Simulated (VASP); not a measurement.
Here is a VASP 6.6.1 calculation.

Contents of POSCAR:

```
Rh
1.0
    2.7861565102     -0.0000001791     -0.0013148436
   -1.3930784102      2.4128825854      0.0000000000
    1.3920869546      0.8037217780      2.1502069131
Rh
1
Direct
    0.0000000000      0.0000000000      0.0000000000
```

Contents of INCAR.step1:

```
PREC     = Accurate       # precision mode
ENCUT    = 520            # plane-wave cutoff, eV
ISMEAR   = 0              # smearing method
SIGMA    = 0.1            # smearing width, eV
LREAL    = False          # projectors in reciprocal space
LASPH    = True           # aspherical terms in the spheres
NELM     = 60             # most SCF steps
ISYM     = 0            
NBANDS   = 14             # bands
GGA      = PE             # functional
ALGO     = Normal         # electronic algorithm
EDIFF    = 1E-4           # SCF threshold, eV
LWAVE    = True           # write WAVECAR
LCHARG   = False          # write CHGCAR
```

Contents of INCAR.step2:

```
PREC     = Accurate       # precision mode
ENCUT    = 520            # plane-wave cutoff, eV
EDIFF    = 1E-6           # SCF threshold, eV
ISMEAR   = 0              # smearing method
SIGMA    = 0.1            # smearing width, eV
LREAL    = False          # projectors in reciprocal space
LASPH    = True           # aspherical terms in the spheres
NELM     = 60             # most SCF steps
ALGO     = Normal         # electronic algorithm
ISIF     = 2              # what is computed and relaxed
LWAVE    = False          # write WAVECAR
LCHARG   = False          # write CHGCAR
METAGGA  = R2SCAN         # meta-GGA
LMIXTAU  = True         
ISYM     = 0            
NBANDS   = 14             # bands
ISTART   = 1
```

KPOINTS

```
regular mesh
0
Gamma
  15 15 16
```

Potentials or basis: VASP PAW PBE potentials, release 64 (Rh_pv).

Command:

```bash
$ cat potpaw_PBE.64/Rh_pv/POTCAR > POTCAR
$ cp INCAR.step1 INCAR
$ mpirun -np 1 vasp_std > vasp.out
$ cp INCAR.step2 INCAR
$ mpirun -np 1 vasp_std > vasp.out
```

(1) Estimate the pressure.

(2) Predict the band gap on the k mesh.

Answers

(1) -11.0 GPa.

(2) zero (an odd number of electrons rules out a gap without spin polarisation).

Caveat: the stress differs along the axes, from -17 to 1 GPa; an empty level that is flat over the whole mesh can mark a ghost state of the potentials, or a narrow d or f band; the PAW data sets were made with another functional, which shifts forces and pressure a little.

The r2SCAN single point behind this took 9.9 min on one MPI rank of Intel Xeon Platinum 8559C (Emerald Rapids). The machine was shared with other jobs, which can slow a run.
